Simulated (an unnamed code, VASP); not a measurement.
## One calculation of AuC18, two programs

```
CELL_PARAMETERS angstrom
7.39800 0.00000 0.00000
-3.69900 6.40686 0.00000
0.00000 0.00000 11.00000
ATOMIC_POSITIONS crystal
C 0.00722 0.00468 0.08689
C 0.22944 0.11580 0.08629
C 0.00710 0.33811 0.08498
C 0.22908 0.44894 0.08689
C 0.00709 0.67113 0.08497
C 0.22908 0.78231 0.08689
C 0.34050 0.00468 0.08692
C 0.56293 0.11616 0.08690
C 0.34051 0.33797 0.08693
C 0.56294 0.44893 0.08690
C 0.33832 0.67024 0.09197
C 0.56278 0.78246 0.10473
C 0.67497 0.00690 0.09195
C 0.89630 0.11615 0.08688
C 0.67407 0.33811 0.08497
C 0.89611 0.44913 0.08529
C 0.67496 0.67023 0.09195
C 0.89632 0.78231 0.08687
Au 0.56303 0.78262 0.31720
```

Alike in both runs: functional PBE; k mesh 2 × 2 × 1; occupations gaussian, width 0.02 eV; collinear spin.

The unnamed code relaxed the structure, and its values are those at the end. VASP's run is a single point on that final structure, the one shown.

|  | VASP | unnamed code |
| --- | --- | --- |
| version | VASP 6.6.1 | unnamed code |
| potentials or method | VASP PAW PBE potentials, release 64 (C, Au_sv_GW) | scalar-relativistic, plane waves, PAW |
| plane-wave cutoff (eV) | 520 | 420 |
| valence electrons in the cell | 91 | 91 |

VASP gave:

* rms of the force components (eV/Å): 0.042
* net moment per atom (μB): 0.00
* size of the moment on the site where the two differ most (μB): 0.00

**Question.** What did the unnamed code give for the same quantities?

**Answer.** rms of the force components (eV/Å): 0.004; net moment per atom (μB): 0.05; size of the moment on the site where the two differ most (μB): 0.14.

Site moments also hang on the region over which each program counts them.

The k mesh is coarse, so the values compare programs but aren't converged. Neither program's run includes spin-orbit coupling.

Time and hardware:

- unnamed code: 98 s of wall time on 2 threads of an Intel Xeon Platinum 8259CL (Skylake/Cascade Lake), started by `dft run input.yaml --threads 2 --pin off --max-ram 5120MiB --backend cpu --events-out ev --progress --plain --runs-dir out`.

Each time is that of a single run on a shared host, so it is rough. The unnamed code's time covers its whole relaxation, of 8 steps. The unnamed code was a development build.
